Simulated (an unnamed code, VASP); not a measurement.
## Rb in VASP and in the unnamed code

```
CELL_PARAMETERS angstrom
-3.04829 3.04829 2.37767
3.04829 -3.04829 2.37767
3.04829 3.04829 -2.37767
ATOMIC_POSITIONS crystal
Rb 0.00000 0.00000 0.00000
```

Alike in both runs: task single point; functional PBEsol; k mesh 14 × 14 × 14; occupations gaussian, width 0.15 eV; no spin polarisation.

|  | VASP | unnamed code |
| --- | --- | --- |
| version | VASP 6.6.1 | unnamed code |
| potentials or method | VASP PAW PBE potentials, release 64 (Rb_sv) | scalar-relativistic, plane waves, PAW |
| plane-wave cutoff (eV) | 520 | 420 |
| valence electrons in the cell | 9 | 9 |

|  | VASP | unnamed code | unnamed code less VASP |
| --- | --- | --- | --- |
| gap on the k mesh at the Fermi level (eV) | none | none | - |
| pressure (GPa) | 0.0 | 0.0 | 0.00 |
| traceless stress, the component that is largest in VASP (GPa) | 0.29 | 0.29 | 0.000 |

VASP's potentials were made for PBE, not for PBEsol. A gap of «none» marks a metal or a gap that the smearing closes. With one functional, cell and mesh, what is left measures potentials, basis and numerics.

Cost of the runs:

- unnamed code: 12 s of wall time on 1 thread of an Arm Neoverse V1, started by `dft run input.yaml --threads 1 --pin off --max-ram 2560MiB --backend cpu --events-out ev --progress --plain --runs-dir out`.

Each time is that of a single run on a shared host, so it is rough. A run may also have computed things that aren't shown. The unnamed code was a development build.
